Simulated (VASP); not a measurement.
Set up this calculation in VASP 6.6.1, as the native input.

| Item | Value |
| --- | --- |
| Task | single point |
| Functional | PBE |
| Potentials or basis | VASP PAW PBE potentials, release 64 (Li_sv, O) |
| Cutoff | 750 eV |
| k mesh | 10 × 10 × 10 |
| Occupations | gaussian, width 0.05 eV |
| Spin | no spin polarisation |
| Dipole correction | no |
| Further INCAR settings | ALGO = Normal; EDIFF = 1e-06; NBANDS = 13 |

The structure of Li2O lies in POSCAR:

```
Li2O
1.0
    0.0000000000      2.0175340833      3.0263011250
    2.0175340833      0.0000000000      3.0263011250
    2.0175340833      2.0175340833      0.0000000000
Li O
2 1
Direct
    0.2500000000      0.2500000000      0.2500000000
    0.7500000000      0.7500000000      0.7500000000
    0.0000000000      0.0000000000      0.0000000000
```

This cell differs from its parent crystal: ratio of the length along z to the lengths across it x 1.5, volume and fractional coordinates fixed.

The input as run:

INCAR

```
PREC = Accurate
ENCUT = 750
EDIFF = 1E-6
ISMEAR = 0
SIGMA = 0.05
LREAL = False
LASPH = True
NELM = 120
ALGO = Normal
ISIF = 2
LWAVE = False
LCHARG = True
GGA = PE
LELF = True
LVHAR = True
NBANDS = 13
GGA_COMPAT = False
```

KPOINTS

```
Automatic mesh
0
Gamma
  10 10 10
```

Potentials or basis: VASP PAW PBE potentials, release 64 (Li_sv, O).

The run is started by

```sh
$ cat potpaw_PBE.64/Li_sv/POTCAR potpaw_PBE.64/O/POTCAR > POTCAR
$ mpirun -np 1 vasp_std > vasp.out
```

Results of the run:

The pressure is 1.1 GPa and the band gap on the k mesh is 2.98 eV (least direct gap 3.98 eV).

Caveat: the stress differs along the axes, from -68 to 35 GPa.

It used 30 s of CPU time on 1 thread of Intel Xeon 8259CL (shared host).
